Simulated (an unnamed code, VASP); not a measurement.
HfSnO4 in VASP and in the unnamed code

```
Hf Sn O
1.0
    -3.72996   -0.00975   -0.33689
    -0.50078   -0.13390   -5.54034
    -0.00594   -7.11039   -0.17281
Hf Sn O
2 2 8
Direct
  0.43508 0.48717 0.75532
  0.43501 0.48721 0.25533
  0.06612 0.01134 0.98560
  0.06612 0.01130 0.48563
  0.98506 0.32734 0.76448
  0.98500 0.32741 0.26455
  0.51694 0.17869 0.00374
  0.51697 0.17864 0.50374
  0.47303 0.66187 0.99783
  0.47296 0.66186 0.49783
  0.02386 0.83356 0.74299
  0.02384 0.83362 0.24296
```

Change from the starting cell: cell x2, atoms moved at random (sigma 0.15 Å) and cell strained at random (1.5 %), then relaxed without symmetry.

Alike in both runs: functional PBE; k mesh 4 × 4 × 2; occupations gaussian, width 0.1 eV; no spin polarisation.

The unnamed code relaxed the structure, and its values are those at the end. VASP's run is a single point on that final structure, the one shown.

|  | VASP | unnamed code |
| --- | --- | --- |
| version | VASP 6.6.1 | unnamed code |
| potentials or method | VASP PAW PBE potentials, release 64 (Hf_pv, Sn_d, O) | scalar-relativistic, plane waves, PAW |
| plane-wave cutoff (eV) | 520 | 420 |
| valence electrons in the cell | 96 | 128 |

|  | VASP | unnamed code | unnamed code less VASP |
| --- | --- | --- | --- |
| gap on the k mesh at the Fermi level (eV) | 2.01 | 2.03 | +0.020 |
| least direct gap on the mesh (eV) | 2.15 | 2.16 | +0.016 |
| pressure (GPa) | -1.0 | 0.0 | +1.06 |
| rms of the force components (eV/Å) | 0.061 | 0.002 | -0.0590 |

With one functional, cell and mesh, what is left measures potentials, basis and numerics. VASP's potentials hold 96 valence electrons a cell and the unnamed code's 128, so a difference there can come from the potentials and not from the codes.

The k mesh is coarse, so the values compare programs but aren't converged. Spin-orbit coupling is off throughout.

Run times:

- unnamed code: 200 s of wall time on 1 thread of an AMD EPYC 9R45 (Zen 5), started by `dft run input.yaml --threads 1 --pin off --max-ram 2560MiB --backend cpu --events-out ev --progress --plain --runs-dir out`.

Each time is that of a single run on a shared host, so it is rough. The unnamed code's time covers its whole relaxation, of 20 steps. The unnamed code was a development build.
